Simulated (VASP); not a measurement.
# GaN (F-43m) in VASP: notebook

The runs below take GaN through single point, with PBE.

Everything below comes from runs of VASP 6.6.1. Logs are shortened: lines on timing, memory, paths and dates and some standing lists are left out, and cuts for length are marked.

## Step 1: The cell of the first run

It takes space group F-43m (No. 216, cubic). Conventional cell: a = 4.549 Å, b = 4.549 Å, c = 4.549 Å, α = 90.00°, β = 90.00°, γ = 90.00°. Ga (site symmetry -43m) has 4 N at 1.97 Å within 2.6 Å. Within 2.6 Å of N (site symmetry -43m) lie 4 Ga at 1.97 Å.

## Step 2: Single point, PBE

Contents of INCAR:

```
SYSTEM = GaN
ALGO = Normal
EDIFF = 1E-6
ENCUT = 600
GGA = PE
GGA_COMPAT = .False.
ISIF = 2
ISMEAR = 0
LASPH = .True.
LCHARG = .False.
LREAL = .False.
LWAVE = .False.
NBANDS = 26
NELM = 120
PREC = Accurate
SIGMA = 0.02
```

Contents of KPOINTS:

```
k-points
0
Gamma
  8 6 8
  0 0 0
```

Contents of POSCAR:

```
GaN
1.0
    3.2165054596      0.0000000000      0.0000000000
    0.0000000000      4.5488256303      0.0000000000
    0.0000000000      0.0000000000      3.2165054596
Ga N
2 2
Direct
    0.0000000000      0.0000000000      0.0000000000
    0.5000000000      0.5000000000      0.5000000000
    0.5000000000      0.2500000000      0.0000000000
    0.0000000000      0.7500000000      0.5000000000
```

Potentials or basis: VASP PAW PBE potentials, release 64 (Ga_d, N).

Run with:

```console
> cat potpaw_PBE.64/Ga_d/POTCAR potpaw_PBE.64/N/POTCAR > POTCAR
> mpirun -np 1 vasp_std > vasp.out
```

OUTCAR:

```text
SYSTEM = GaN
   EDIFF = 1E-6
   ENCUT = 600
   GGA = PE
   ISIF = 2
   ISMEAR = 0
   LASPH = .True.
   LREAL = .False.
   NELM = 120
   PREC = Accurate

 ion  position               nearest neighbor table
   1  0.000  0.000  0.000-   3 1.97   4 1.97   4 1.97   3 1.97
   2  0.500  0.500  0.500-   3 1.97   4 1.97   3 1.97   4 1.97
   3  0.500  0.250  0.000-   1 1.97   2 1.97   2 1.97   1 1.97
   4  0.000  0.750  0.500-   1 1.97   2 1.97   1 1.97   2 1.97

  LATTYP: Found a simple tetragonal cell.
 ALAT       =     3.2165054596
 C/A-ratio  =     1.4142135580

  Lattice vectors:

 A1 = (  -3.2165054596,   0.0000000000,   0.0000000000)
 A2 = (   0.0000000000,   0.0000000000,   3.2165054596)
 A3 = (   0.0000000000,   4.5488256303,   0.0000000000)

Analysis of symmetry for initial positions (statically):
=====================================================================
 Subroutine PRICEL returns following result:

  LATTYP: Found a face centered cubic cell.
 ALAT       =     4.5488256374

  Lattice vectors:

 A1 = (  -1.6082527298,   2.2744128151,   1.6082527298)
 A2 = (  -0.0000000000,   0.0000000000,   3.2165054596)
 A3 = (   1.6082527298,   2.2744128151,   1.6082527298)

   2 primitive cells build up your supercell.

 Routine SETGRP: Setting up the symmetry group for a
 simple tetragonal supercell.

 Subroutine GETGRP returns: Found  8 space group operations
 (whereof  8 operations were pure point group operations)
 out of a pool of 16 trial point group operations.

The static configuration has the point symmetry D_2d.

Analysis of symmetry for dynamics (positions and initial velocities):
=====================================================================
 Subroutine PRICEL returns following result:

  LATTYP: Found a face centered cubic cell.
 ALAT       =     4.5488256374

  Lattice vectors:

 A1 = (  -1.6082527298,   2.2744128151,   1.6082527298)
 A2 = (  -0.0000000000,   0.0000000000,   3.2165054596)
 A3 = (   1.6082527298,   2.2744128151,   1.6082527298)

   2 primitive cells build up your supercell.

 Routine SETGRP: Setting up the symmetry group for a
 simple tetragonal supercell.

 Subroutine GETGRP returns: Found  8 space group operations
 (whereof  8 operations were pure point group operations)
 out of a pool of 16 trial point group operations.

The dynamic configuration has the point symmetry D_2d.

 Subroutine INISYM returns: Found  8 space group operations
 (whereof  8 operations are pure point group operations),
 and found     2 'primitive' translations

----------------------------------------------------------------------------------------

                                     Primitive cell

  volume of cell :      23.5309

  direct lattice vectors                    reciprocal lattice vectors
    -1.608252730  2.274412815  1.608252730    -0.310896410  0.219836960 -0.000000000
    -0.000000000  0.000000000  3.216505460     0.000000000 -0.219836960  0.310896410
     1.608252730  2.274412815  1.608252730     0.310896410  0.219836960  0.000000000

  length of vectors
     3.216505455  3.216505460  3.216505455     0.380768784  0.380768784  0.380768784

  position of ions in fractional coordinates (direct lattice)
     0.000000000  0.000000000  0.000000000
     0.750000000  0.750000000  0.750000000

  ion indices of the primitive-cell ions
   primitive index   ion index
                 1           1
                 2           3

----------------------------------------------------------------------------------------

 KPOINTS: k-points

Automatic generation of k-mesh.
 Grid dimensions read from file:
 generate k-points for:    8    6    8

 Generating k-lattice:

  Cartesian coordinates                     Fractional coordinates (reciprocal lattice)
     0.038862051  0.000000000  0.000000000     0.125000000  0.000000000  0.000000000
     0.000000000  0.036639493  0.000000000     0.000000000  0.166666667  0.000000000
     0.000000000  0.000000000  0.038862051     0.000000000  0.000000000  0.125000000

  Length of vectors
     0.038862051  0.036639493  0.038862051

  Shift w.r.t. Gamma in fractional coordinates (k-lattice)
     0.000000000  0.000000000  0.000000000

 Subroutine IBZKPT returns following result:
 ===========================================

 Found     60 irreducible k-points:

 Following reciprocal coordinates:
            Coordinates               Weight
  0.000000  0.000000  0.000000      1.000000
  0.125000  0.000000  0.000000      4.000000
  0.250000  0.000000  0.000000      4.000000
  0.375000  0.000000  0.000000      4.000000
  0.500000  0.000000  0.000000      2.000000
  0.000000  0.166667  0.000000      2.000000
[... 16 lines left out ...]
  0.375000  0.000000  0.125000      8.000000
  0.500000  0.000000  0.125000      4.000000
 [... further k-points ...]
   k-points           NKPTS =     60   k-points in BZ     NKDIM =     60   number of bands    NBANDS=     26
   number of dos      NEDOS =    301   number of ions     NIONS =      4
   total plane-waves  NPLWV =  28224
   dimension x,y,z NGX =    28 NGY =   36 NGZ =   28
   dimension x,y,z NGXF=    56 NGYF=   72 NGZF=   56
   ions per type =               2   2
   NGX,Y,Z   is equivalent  to a cutoff of  14.47, 13.16, 14.47 a.u.
   NGXF,Y,Z  is equivalent  to a cutoff of  28.94, 26.31, 28.94 a.u.
 SYSTEM =  GaN
   PREC   = accura    normal or accurate (medium, high low for compatibility)
   ISTART =      0    job   : 0-new  1-cont  2-samecut
   ICHARG =      2    charge: 1-file 2-atom 10-const
   ISPIN  =      1    spin polarized calculation?
   LNONCOLLINEAR =      F non collinear calculations
   LSORBIT =      F    spin-orbit coupling
   LASPH  =      T    aspherical Exc in radial PAW
   ENCUT  =  600.0 eV  44.10 Ry    6.64 a.u.   6.42  9.09  6.42*2*pi/ulx,y,z
   NELM   =    120;   NELMIN=  2; NELMDL= -5     # of ELM steps
   EDIFF  = 0.1E-05   stopping-criterion for ELM
   LREAL  =      F    real-space projection
   EDIFFG = 0.1E-04   stopping-criterion for IOM
   NSW    =      0    number of steps for IOM
   IBRION =     -1    ionic relax: 0-MD 1-quasi-New 2-CG
   NFREE  =      0    steps in history (QN), initial steepest desc. (CG)
   ISIF   =      2    stress and relaxation
   ISYM   =      2    0-nonsym 1-usesym 2-fastsym
   POTIM  = 0.5000    time-step for ionic-motion
   TEBEG  =    0.0;   TEEND  =   0.0 temperature during run
   PSTRESS=    0.0 pullay stress
   NELECT =      36.0000    total number of electrons
   NUPDOWN=      -1.0000    fix difference up-down
   EMIN   =  10.00;   EMAX   =-10.00  energy-range for DOS
   EFERMI =   0.00;   METHOD = LEGACY
   ISMEAR =     0;   SIGMA  =   0.02  broadening in eV -4-tet -1-fermi 0-gaus
   EFERMI_NEDOS =   21; number of points for ismear=-14 and -15
   IALGO  =     38    algorithm
   IMIX   =      4    mixing-type and parameters
     AMIX     =   0.40;   BMIX     =  1.00
     AMIX_MAG =   1.60;   BMIX_MAG =  1.00
  volume/ion in A,a.u.               =      11.77        79.40
  Fermi-wavevector in a.u.,A,eV,Ry     =   1.497223  2.829340 30.499847  2.241676
  Thomas-Fermi vector in A             =   2.609138
   LORBIT       =      0    0 simple, 1 ext, 2 COOP (PROOUT), +10 PAW based schemes
   GGA     = PE    functional components
   LHFCALC =     F    Hartree Fock is set to
   AEXX    =    0.0000 exact exchange contribution
   IVDW    =     0    specifies the selected vdW correction
   LEPSILON=     F    determine dielectric tensor
   LRPA    =     F    only Hartree local field effects (RPA)
 non-spin polarized calculation
 Gauss-broadening in eV      SIGMA  =   0.02
  energy-cutoff  :      600.00
  volume of cell :       47.06
 maximum number of plane-waves:      1634
 NGX is ok and might be reduce to    28

 number of electron      36.0000021 magnetization

 Free energy of the ion-electron system (eV)
  ---------------------------------------------------
  ext. energy  EPLUGINS =         0.00000000
  ---------------------------------------------------
  free energy    TOTEN  =       -24.30989993 eV

  energy without entropy =      -24.30989993  energy(sigma->0) =      -24.30989993

 E-fermi :   5.0723     XC(G=0): -11.5194

 val. band max:        4.9841874211   @ k =   0.0000   0.0000   0.0000
 cond. band min:       6.5300314082   @ k =   0.0000   0.0000   0.0000
 fundamental gap:      1.5458439871
 Fermi energy:         5.0722827163

 k-point     1 :       0.0000    0.0000    0.0000
  band No.  band energies     occupation
      1     -10.7172      2.00000
      2      -9.7536      2.00000
      3      -8.4383      2.00000
      4      -8.4383      2.00000
      5      -8.4383      2.00000
      6      -8.3557      2.00000
[... 18 lines left out ...]
     25      16.5004      0.00000
     26      18.6540      0.00000

 k-point     2 :       0.1250    0.0000    0.0000
  band No.  band energies     occupation
      1     -10.6094      2.00000
      2      -9.7534      2.00000
      3      -8.4273      2.00000
      4      -8.4213      2.00000
      5      -8.3976      2.00000
      6      -8.3425      2.00000
[... 18 lines left out ...]
     25      16.3804      0.00000
     26      18.3258      0.00000

 k-point     3 :       0.2500    0.0000    0.0000
  band No.  band energies     occupation
      1     -10.3410      2.00000
      2      -9.7612      2.00000
      3      -8.3966      2.00000
      4      -8.3864      2.00000
      5      -8.3286      2.00000
      6      -8.2413      2.00000
[... 572 lines left out ...]
 k-point    23 :       0.3750    0.0000    0.1250
  band No.  band energies     occupation
      1     -10.0100      2.00000
      2      -9.7830      2.00000
      3      -8.3415      2.00000
      4      -8.3261      2.00000
      5      -8.3241      2.00000
      6      -8.2637      2.00000
[... 18 lines left out ...]
     25      16.5076      0.00000
     26      16.8874      0.00000

 k-point    24 :       0.5000    0.0000    0.1250
  band No.  band energies     occupation
      1      -9.8551      2.00000
      2      -9.8551      2.00000
      3      -8.3291      2.00000
      4      -8.3291      2.00000
      5      -8.2931      2.00000
      6      -8.2931      2.00000
[... 18 lines left out ...]
     25      16.7900      0.00000
     26      16.7900      0.00000

 [... further k-points ...]

------------------------ aborting loop because EDIFF is reached ----------------------------------------

  FORCE on cell =-STRESS in cart. coord.  units (eV):
  Direction    XX          YY          ZZ          XY          YZ          ZX
  --------------------------------------------------------------------------------------
  -------------------------------------------------------------------------------------
  Total       -0.0138212     -0.0152299     -0.0138212      0.0000000      0.0000000      0.0000000
  in kB       -0.4705325     -0.5184894     -0.4705325      0.0000000      0.0000000      0.0000000
  external PRESSURE =      -0.4865181 kB  Pullay stress =       0.0000000 kB

 VOLUME and BASIS-vectors are now :
 -----------------------------------------------------------------------------
  energy-cutoff  :      600.00
  volume of cell :       47.06
      direct lattice vectors                 reciprocal lattice vectors
     3.216505460  0.000000000  0.000000000     0.310896410  0.000000000  0.000000000
     0.000000000  4.548825630  0.000000000     0.000000000  0.219836960  0.000000000
     0.000000000  0.000000000  3.216505460     0.000000000  0.000000000  0.310896410

 POSITION                                       TOTAL-FORCE (eV/Angst)
 -----------------------------------------------------------------------------------
      0.00000      0.00000      0.00000        -0.000000     -0.000000      0.000000
      1.60825      2.27441      1.60825        -0.000000     -0.000000     -0.000000
      1.60825      1.13721      0.00000         0.000000      0.000000      0.000000
      0.00000      3.41162      1.60825        -0.000000      0.000000      0.000000
 -----------------------------------------------------------------------------------
    total drift:                               -0.000000     -0.000001      0.000000

  FREE ENERGIE OF THE ION-ELECTRON SYSTEM (eV)
  ---------------------------------------------------
  free  energy   TOTEN  =       -24.3098999300 eV

  energy  without entropy=      -24.3098999300  energy(sigma->0) =      -24.30989993
```

Wall time 65 s (1 thread of Intel Xeon 8481C, shared host); peak memory 0.22 GiB.

Results:

```yaml
Free_energy: -24.3099 eV
Pressure: 0.0 GPa
Band_gap_on_the_k_mesh: 1.55 eV
```

## Step 3: Single point, PBE

Contents of INCAR:

```
SYSTEM = GaN
ALGO = Normal ; EDIFF = 1E-6
ENCUT = 600 ; GGA = PE
GGA_COMPAT = .False. ; ISIF = 2
ISMEAR = 0 ; LASPH = .True.
LCHARG = .False. ; LREAL = .False.
LWAVE = .False. ; NBANDS = 26
NELM = 120 ; PREC = Accurate
SIGMA = 0.02
```

KPOINTS is that of step 2.

Contents of POSCAR:

```
GaN
1.0
    3.2165054851      0.0000000000      0.0000000000
    0.0000000000      4.5488256303      0.0000000000
    0.0000000000      0.0000000000      3.2165054341
Ga N
2 2
Direct
    0.0000000000      0.0000000000      0.0000000000
    0.5000000000      0.5000000000      0.5000031000
    0.5000000000      0.2500000000      0.0000000000
    0.0000000000      0.7500000000      0.5000031000
```

Potentials or basis: VASP PAW PBE potentials, release 64 (Ga_d, N).

Run with:

```console
> cat potpaw_PBE.64/Ga_d/POTCAR potpaw_PBE.64/N/POTCAR > POTCAR
> mpirun -np 1 vasp_std > vasp.out
```

Run time: 69 s. Hardware: 1 thread of Intel Xeon 8481C, shared host; peak memory 0.22 GiB.

The run converged. Its results:

* Free energy: -24.3099 eV
* Pressure: 0.0 GPa
* Band gap on the k mesh: 1.55 eV

Levels at points of the mesh, in eV from the valence-band top:
```tsv
k point	band 16	band 17	band 18	band 19	band 20	band 21
(0.00, 0.00, 0.00)	0.00	0.00	0.00	1.55	3.34	6.50
(0.50, 0.00, 0.00)	-3.16	-0.99	-0.99	6.24	6.24	7.43
(0.00, 0.50, 0.00)	-1.43	-1.43	-1.43	4.47	4.47	7.21
(0.50, 0.50, 0.00)	-0.93	-0.93	-0.93	4.45	4.45	8.59
(0.50, 0.00, 0.50)	-2.61	-2.61	-2.61	3.34	3.34	6.50
(0.50, 0.50, 0.50)	-3.57	-3.50	-3.50	6.17	6.17	8.10
```
